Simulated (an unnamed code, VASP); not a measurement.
**TiC: VASP beside the unnamed code**

File INCAR:

```
PREC = Accurate ; ENCUT = 520
EDIFF = 1E-6 ; ISMEAR = 0
SIGMA = 0.15 ; LREAL = F
LASPH = T ; NELM = 100
ALGO = Normal ; ISIF = 2
LWAVE = F ; LCHARG = F
GGA = PS ; NBANDS = 15
```

KPOINTS

```
Automatic mesh
0
Gamma
  24 24 24
```

POSCAR

```
TiC
1.0
    0.0000000000      2.0260417444      2.1466854677
    2.2673291910      0.0000000000      2.1466854677
    2.2673291910      2.0260417444      0.0000000000
Ti C
1 1
Direct
    0.0000000000      0.0000000000      0.0000000000
    0.5000000000      0.5000000000      0.5000000000
```

Input for the unnamed code:

```yaml
crystal:
  lattice:
    - [0.0, 2.0260417444, 2.1466854677]
    - [2.267329191, 0.0, 2.1466854677]
    - [2.267329191, 2.0260417444, 0.0]
  atoms:
    - { symbol: Ti, position: [0.0, 0.0, 0.0] }
    - { symbol: C, position: [0.5, 0.5, 0.5] }
basis:
  ecutwfc: 420
kpoints:
  mp_grid: { grid: [24, 24, 24] }
hamiltonian:
  xc: pbesol
scf:
  occupations: { method: gaussian, width: 0.15 }
output:
  forces: true
  stress: true
  eigenvalues: true
```

Change from the starting cell: strain +0.0562 x Voigt [1, -1, 0, 0, 0, 0], atoms carried along.

Alike in both runs: task single point; functional PBEsol; k mesh 24 × 24 × 24; occupations gaussian, width 0.15 eV; no spin polarisation.

|  | VASP | unnamed code |
| --- | --- | --- |
| version | VASP 6.6.1 | unnamed code |
| potentials or method | VASP PAW PBE potentials, release 64 (Ti_sv, C) | scalar-relativistic, plane waves, PAW |
| plane-wave cutoff (eV) | 520 | 420 |
| valence electrons in the cell | 16 | 16 |

```csv
,VASP,unnamed code,unnamed code less VASP
gap on the k mesh at the Fermi level (eV),none,none,-
pressure (GPa),5.9,5.7,-0.23
"traceless stress, the component that is largest in VASP (GPa)",28.17,28.13,-0.042
```

VASP's potentials were made for PBE, not for PBEsol. A gap of «none» marks a metal or a gap that the smearing closes.

Cost of the runs:

|  | VASP | unnamed code |
| --- | --- | --- |
| wall time | not given | 18 s |
| run on | 1 core | 1 thread |
| processor | Intel Xeon 6975P-C (Granite Rapids) | Intel Xeon Platinum 8488C (Sapphire Rapids) |
| launch command | `mpirun -np 1 vasp_std > vasp.out` | `dft run input.yaml --threads 1 --pin off --max-ram 2560MiB --backend cpu --events-out ev --progress --plain --runs-dir out` |

Each time is that of a single run on a shared host, so it is rough. A run may also have computed things that aren't shown. The unnamed code was a development build. These times show the scale of the cost.
